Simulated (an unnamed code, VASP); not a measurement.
**One calculation of CrO2, two programs**

```
Cr O
1.0
     4.42100    0.00000    0.00000
     0.00000    4.42100    0.00000
     0.00000    0.00000    2.91700
Cr O
2 4
Direct
  0.00000 0.00000 0.00000
  0.50000 0.50000 0.50000
  0.30100 0.30100 0.00000
  0.19900 0.80100 0.50000
  0.69900 0.69900 0.00000
  0.80100 0.19900 0.50000
```

Alike in both runs: task single point; functional PBE; k mesh 6 × 6 × 8; occupations gaussian, width 0.05 eV; collinear spin; Hubbard terms Cr d U = 3.7 eV.

|  | VASP | unnamed code |
| --- | --- | --- |
| version | VASP 6.6.1 | unnamed code |
| potentials or method | VASP PAW PBE potentials, release 64 (Cr_pv, O) | scalar-relativistic, plane waves, PAW |
| plane-wave cutoff (eV) | 600 | 420 |
| valence electrons in the cell | 48 | 52 |

|  | VASP | unnamed code | unnamed code less VASP |
| --- | --- | --- | --- |
| gap on the k mesh at the Fermi level (eV) | none | none | - |
| pressure (GPa) | 11.0 | 9.7 | -1.32 |
| traceless stress, the component that is largest in VASP (GPa) | 2.63 | 1.89 | -0.743 |
| rms of the force components (eV/Å) | 0.029 | 0.066 | +0.0374 |
| net moment per atom (μB) | 0.67 | 0.67 | 0.000 |
| size of the moment on the site where the two differ most (μB) | 2.37 | 2.00 | -0.373 |

Site moments also hang on the region over which each program counts them. The programs project onto different local orbitals, so the same U acts differently, and such runs can settle in different states. Atom by atom the forces differ by 0.095 eV/Å (rms over components). A gap of «none» marks a metal or a gap that the smearing closes. VASP's potentials hold 48 valence electrons a cell and the unnamed code's 52, so a difference there can come from the potentials and not from the codes. The unnamed code's warnings: filled band counts differ across k points.

Time and hardware:

- unnamed code: 88 s of wall time on 2 threads of an Intel Xeon at 2.5 GHz (Skylake/Cascade Lake), started by `dft run input.yaml --threads 2 --pin off --max-ram 4096MiB --backend cpu --events-out ev --progress --plain --runs-dir out`.

Each time is that of a single run on a shared host, so it is rough. A run may also have computed things that aren't shown. The unnamed code was a development build.
